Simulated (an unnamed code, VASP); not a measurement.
# Two plane-wave programs on ZnO

INCAR

```
SYSTEM = ZnO
PREC = Accurate ; ENCUT = 520
EDIFF = 1E-7 ; ISMEAR = 0
SIGMA = 0.01 ; LREAL = .FALSE.
LASPH = .TRUE. ; NELM = 120
ALGO = Normal ; ISIF = 2
LWAVE = .FALSE. ; LCHARG = .FALSE.
GGA = PS ; IBRION = 2
NSW = 50 ; EDIFFG = -0.002
GGA_COMPAT = .FALSE. ; NELMIN = 4
```

KPOINTS

```
Automatic mesh
0
G
  8 8 4
  0 0 0
```

The input POSCAR:

```
ZnO
1.0
    3.2139192492      0.0000000000      0.0000000000
   -1.6069596246      2.7833357155      0.0000000000
    0.0000000000      0.0000000000      5.1880428699
Zn O
2 2
Direct
    0.3333333333      0.6666666667      0.5000305594
    0.6666666667      0.3333333333      0.0000305594
    0.6666666667      0.3333333333      0.3789794406
    0.3333333333      0.6666666667      0.8789794406
```

Input for the unnamed code:

```yaml
crystal:
  lattice:
    - [3.21391924916, 0.0, 0.0]
    - [-1.60695962458, 2.78333571548, 0.0]
    - [0.0, 0.0, 5.18804286991]
  atoms:
    - { symbol: Zn, position: [0.333333333333, 0.666666666667, 0.500030559383] }
    - { symbol: Zn, position: [0.666666666667, 0.333333333333, 3.0559383e-05] }
    - { symbol: O, position: [0.666666666667, 0.333333333333, 0.378979440617] }
    - { symbol: O, position: [0.333333333333, 0.666666666667, 0.878979440617] }
kpoints:
  mp_grid: { grid: [8, 8, 4] }
scf:
  occupations: { method: fixed }
  convergence: { dr2_threshold: 1.0e-10 }
hamiltonian:
  xc: pbesol
  pseudopotentials: { kind: paw }
output:
  forces: true
  stress: true
  eigenstates:
    kpoints:
      - [0.0, 0.0, 0.0]
      - [0.0, 0.0, -0.5]
      - [-0.5, 0.0, 0.0]
      - [-0.5, 0.5, 0.0]
      - [0.0, -0.5, 0.0]
      - [-0.5, 0.0, -0.5]
      - [-0.5, 0.5, -0.5]
      - [0.0, -0.5, -0.5]
relax:
  f_tol: 0.002
  max_steps: 30
```

Alike in both runs: task relaxation of the atoms; functional PBEsol; k mesh 8 × 8 × 4; no spin polarisation.

```csv
,VASP,unnamed code
version,VASP 6.6.1,unnamed code
potentials or method,"VASP PAW PBE potentials, release 64 (Zn, O)","PAW with the unnamed code's default frozen-core files, scalar-relativistic"
plane-wave cutoff (eV),520,420
occupations,"gaussian, width 0.01 eV",fixed
valence electrons in the cell,36,36
```

```csv
,VASP,unnamed code,unnamed code less VASP
"gap on the k mesh at the Fermi level, each at its own relaxed structure (eV)",0.71,0.72,+0.014
```

VASP's potentials were made for PBE, not for PBEsol.

Noted on VASP's run: the relaxation stopped at its first step, so nothing moved.

Cost of the runs:

|  | unnamed code | VASP |
| --- | --- | --- |
| wall time | 1.4 s | not given |
| run on | 2 threads | 1 core |
| processor | Intel Xeon 6975P-C (Granite Rapids) | virtual AMD Turin |
| launch command | `dft run input.yaml --threads 2 --pin off --max-ram 6144MiB --backend cpu --events-out ev --progress --plain --runs-dir out` | `mpirun -np 1 vasp_std > vasp.out` |

Each time is that of a single run on a host shared with other jobs, which can slow it. The unnamed code's time covers its whole relaxation. The unnamed code was a development build. These times show the scale of the cost.
